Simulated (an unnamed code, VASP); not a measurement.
# Two plane-wave programs on TaN

File INCAR:

```
  PREC = Accurate
  ENCUT = 700
  EDIFF = 1E-6
  ISMEAR = 0
  SIGMA = 0.15
  LREAL = False
  LASPH = True
  NELM = 120
  ALGO = Normal
  ISIF = 2
  LWAVE = False
  LCHARG = False
  GGA = PS
  NBANDS = 26
  GGA_COMPAT = False
```

File KPOINTS:

```
Automatic mesh
0
Gamma
  18 18 8
```

The input POSCAR:

```
TaN
1.0
    3.1630518843      0.0000000000      0.0000000000
   -1.5815259422      2.7392832853      0.0000000000
    0.0000000000      0.0000000000      6.1312285409
Ta N
2 2
Direct
    0.3333333333      0.6666666667      0.0301041378
    0.6666666667      0.3333333333      0.5301041378
    0.3333333333      0.6666666667      0.3548958622
    0.6666666667      0.3333333333      0.8548958622
```

Input for the unnamed code:

```yaml
crystal:
  lattice:
    - [3.1630518843, 0.0, 0.0]
    - [-1.5815259422, 2.7392832853, 0.0]
    - [0.0, 0.0, 6.1312285409]
  atoms:
    - { symbol: Ta, position: [0.3333333333, 0.6666666667, 0.0301041378] }
    - { symbol: Ta, position: [0.6666666667, 0.3333333333, 0.5301041378] }
    - { symbol: "N", position: [0.3333333333, 0.6666666667, 0.3548958622] }
    - { symbol: "N", position: [0.6666666667, 0.3333333333, 0.8548958622] }
basis:
  ecutwfc: 520.0
kpoints:
  mp_grid: { grid: [18, 18, 8] }
hamiltonian:
  xc: pbesol
  pseudopotentials: { kind: paw, paw: { folder: soft_1 } }
scf:
  occupations: { method: gaussian, width: 0.15 }
output:
  forces: true
  stress: true
  eigenvalues: true
```

Alike in both runs: task single point; functional PBEsol; k mesh 18 × 18 × 8; occupations gaussian, width 0.15 eV; no spin polarisation.

```csv
,VASP,unnamed code
version,VASP 6.6.1,unnamed code
potentials or method,"VASP PAW PBE potentials, release 64 (Ta_sv_GW, N)","scalar-relativistic, plane waves, PAW"
plane-wave cutoff (eV),700,520
valence electrons in the cell,36,36
```

The unnamed code gave:

- gap on the k mesh at the Fermi level (eV): none
- pressure (GPa): -9.9
- traceless stress, the component that is largest in VASP (GPa): -2.24
- rms of the force components (eV/Å): 0.020

Q: Which values does VASP return?

A: gap on the k mesh at the Fermi level (eV): none; pressure (GPa): -9.9; traceless stress, the component that is largest in VASP (GPa): -2.07; rms of the force components (eV/Å): 0.016.

VASP's potentials were made for PBE, not for PBEsol, and the unnamed code warns of the same on its side. Atom by atom the forces differ by 0.004 eV/Å (rms over components). A gap of «none» marks a metal or a gap that the smearing closes. The functional is the same, so the differences come from potentials, cutoffs and numerics.

Neither program's run includes spin-orbit coupling.

Cost of the runs:

|  | unnamed code | VASP |
| --- | --- | --- |
| wall time | 23 s | not given |
| run on | 2 threads | 1 core |
| processor | Arm Neoverse N1 | Intel Xeon 6975P-C (Granite Rapids) |
| launch command | `dft run input.yaml --threads 2 --pin off --max-ram 4096MiB --backend cpu --events-out ev --progress --plain --runs-dir out` | `mpirun -np 1 vasp_std > vasp.out` |

Each time is that of a single run on a host shared with other jobs, which can slow it. A run may also have computed things that aren't shown. The unnamed code was a development build.
